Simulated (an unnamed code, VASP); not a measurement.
## GaP in VASP and in the unnamed code

The input INCAR:

```
SYSTEM = GaP
PREC = Accurate
ENCUT = 500
EDIFF = 1E-6
ISMEAR = 0
SIGMA = 0.01
LREAL = .False.
LASPH = .True.
NELM = 120
ALGO = Normal
ISIF = 2
LWAVE = .False.
LCHARG = .False.
GGA = PS
NBANDS = 16
GGA_COMPAT = .False.
```

File KPOINTS:

```
regular mesh
0
Gamma
  8 8 8
  0 0 0
```

The input POSCAR:

```
GaP
1.0
   -0.0138831627      2.7059157701      2.7309993003
    2.7059157701     -0.0138831627      2.7309993003
    2.6920326074      2.6920326074      0.0000000000
Ga P
1 1
Direct
   -0.0007484476     -0.0007484476      0.0007484476
    0.2507484476      0.2507484476      0.2492515524
```

Input for the unnamed code:

```yaml
crystal:
  lattice:
    - [-0.0138831627, 2.7059157701, 2.7309993003]
    - [2.7059157701, -0.0138831627, 2.7309993003]
    - [2.6920326074, 2.6920326074, 0.0]
  atoms:
    - { symbol: Ga, position: [-0.0007484476, -0.0007484476, 0.0007484476] }
    - { symbol: P, position: [0.2507484476, 0.2507484476, 0.2492515524] }
basis: {}
kpoints:
  mp_grid: { grid: [8, 8, 8] }
  band_path:
    path:
      - [0.0, 0.0, 0.0]
      - [0.0, 0.0, 0.0]
      - [0.0, 0.0, 0.0]
      - [0.0, 0.0, 0.0]
      - [0.0, 0.0, 0.0]
      - [0.0, 0.0, 0.0]
      - [0.0, 0.0, 0.0]
      - [0.0, 0.0, 0.0]
      - [0.0, 0.0, 0.0]
      - [0.0, 0.0, 0.0]
      - [0.0, 0.0, 0.0]
      - [0.0, 0.0, 0.0]
      - [0.0, 0.0, 0.0]
      - [0.0, 0.0, 0.0]
      - [0.0, 0.0, 0.0]
      - [0.0, 0.0, 0.0]
      - [0.0, 0.0, 0.0]
      - [0.0, 0.0, 0.0]
      - [0.0, 0.0, 0.0]
      - [0.0, 0.0, 0.0]
      - [0.0, 0.0, 0.0]
      - [0.0, 0.0, 0.0]
      - [0.0, 0.0, 0.0]
      - [0.0, 0.0, 0.0]
      - [0.0, 0.0, 0.0]
      - [0.0, 0.0, 0.0]
      - [0.3, 0.3, 0.0]
      - [0.3166666667, 0.3166666667, 0.0]
      - [0.3333333333, 0.3333333333, 0.0]
      - [0.35, 0.35, 0.0]
      - [0.3666666667, 0.3666666667, 0.0]
      - [0.3833333333, 0.3833333333, 0.0]
      - [0.4, 0.4, 0.0]
      - [0.4166666667, 0.4166666667, 0.0]
      - [0.4333333333, 0.4333333333, 0.0]
      - [0.45, 0.45, 0.0]
      - [0.4666666667, 0.4666666667, 0.0]
      - [0.4833333333, 0.4833333333, 0.0]
      - [0.5, 0.5, 0.0]
      - [0.0, 0.3, 0.3]
      - [0.0, 0.3166666667, 0.3166666667]
      - [0.0, 0.3333333333, 0.3333333333]
      - [0.0, 0.35, 0.35]
      - [0.0, 0.3666666667, 0.3666666667]
      - [0.0, 0.3833333333, 0.3833333333]
      - [0.0, 0.4, 0.4]
      - [0.0, 0.4166666667, 0.4166666667]
      - [0.0, 0.4333333333, 0.4333333333]
      - [0.0, 0.45, 0.45]
      - [0.0, 0.4666666667, 0.4666666667]
      - [0.0, 0.4833333333, 0.4833333333]
      - [0.0, 0.5, 0.5]
      - [0.5, 0.5, 0.5]
      - [0.5, 0.5, 0.5]
      - [0.5, 0.5, 0.5]
      - [0.5, 0.5, 0.5]
      - [0.5, 0.5, 0.5]
      - [0.5, 0.5, 0.5]
      - [0.5, 0.5, 0.5]
      - [0.5, 0.5, 0.5]
      - [0.5, 0.5, 0.5]
      - [0.5, 0.5, 0.5]
      - [0.5, 0.5, 0.5]
      - [0.5, 0.5, 0.5]
      - [0.5, 0.5, 0.5]
      - [0.0, 0.0, 0.5]
      - [0.0, 0.0, 0.5]
      - [0.0, 0.0, 0.5]
      - [0.0, 0.0, 0.5]
      - [0.0, 0.0, 0.5]
      - [0.0, 0.0, 0.5]
      - [0.0, 0.0, 0.5]
      - [0.0, 0.0, 0.5]
      - [0.0, 0.0, 0.5]
      - [0.0, 0.0, 0.5]
      - [0.0, 0.0, 0.5]
      - [0.0, 0.0, 0.5]
      - [0.0, 0.0, 0.5]
    npoints: 1
hamiltonian:
  xc: pbesol
  pseudopotentials: { kind: all_electron, lapw: {} }
scf:
  occupations: { method: fixed }
  n_extra_bands: 5
output:
  eigenvalues: true
```

Alike in both runs: task single point; functional PBEsol; k mesh 8 × 8 × 8; no spin polarisation.

```csv
,VASP,unnamed code
version,VASP 6.6.1,unnamed code
potentials or method,"VASP PAW PBE potentials, release 64 (Ga_d, P), cutoff 500 eV","scalar-relativistic, all-electron LAPW"
occupations,"gaussian, width 0.01 eV",fixed
```

|  | VASP | unnamed code | unnamed code less VASP |
| --- | --- | --- | --- |
| gap on the k mesh at the Fermi level (eV) | 1.41 | 1.41 | -0.001 |
| least direct gap on the mesh (eV) | 1.78 | 1.78 | -0.004 |

VASP's potentials were made for PBE, not for PBEsol. The unnamed code ran all-electron here, and VASP with PAW potentials.

Run times:

|  | VASP | unnamed code |
| --- | --- | --- |
| wall time | not given | 14 s |
| run on | 1 core | 4 threads |
| processor | AMD EPYC 7R43 (Zen 3) | Intel Xeon Platinum 8259CL (Skylake/Cascade Lake) |
| launch command | `mpirun -np 1 vasp_std > vasp.out` | `dft run input.yaml --threads 4 --pin off --max-ram 8192MiB --backend cpu --events-out ev --progress --plain --runs-dir out` |

Each time is that of a single run on a host shared with other jobs, which can slow it. A run may also have computed things that aren't shown. The unnamed code was a development build. These times show the scale of the cost.
